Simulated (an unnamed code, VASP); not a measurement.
Two plane-wave programs on Hf3TiN4

```
CELL_PARAMETERS angstrom
4.57854 0.00000 0.00000
0.00000 4.57854 0.00000
0.00000 0.00000 4.57854
ATOMIC_POSITIONS crystal
Hf 0.50000 0.00000 0.00000
Hf 0.00000 0.00000 0.50000
Hf 0.00000 0.50000 0.00000
Ti 0.50000 0.50000 0.50000
N 0.00000 0.50000 0.50000
N 0.50000 0.50000 0.00000
N 0.00000 0.00000 0.00000
N 0.50000 0.00000 0.50000
```

Alike in both runs: task single point; functional PBE; k mesh 8 × 8 × 8; occupations gaussian, width 0.1 eV; no spin polarisation.

```csv
,VASP,unnamed code
version,VASP 6.6.1,unnamed code
potentials or method,"VASP PAW PBE potentials, release 64 (Hf_pv, Ti_sv, N)","scalar-relativistic, plane waves, PAW"
plane-wave cutoff (eV),520,420
valence electrons in the cell,62,110
```

```csv
,VASP,unnamed code,unnamed code less VASP
gap on the k mesh at the Fermi level (eV),none,none,-
pressure (GPa),-15.2,-13.5,+1.66
```

A gap of «none» marks a metal or a gap that the smearing closes. VASP's potentials hold 62 valence electrons a cell and the unnamed code's 110, so a difference there can come from the potentials and not from the codes.

Spin-orbit coupling is off throughout.

Time and hardware:

- unnamed code: 4.6 s of wall time on 4 threads of an Arm Neoverse V1, started by `dft run input.yaml --threads 4 --pin off --max-ram 8192MiB --backend cpu --events-out ev --progress --plain --runs-dir out`.

Each time is that of a single run on a host shared with other jobs, which can slow it. A time includes anything else that the run computed. The unnamed code was a development build. These times show the scale of the cost.
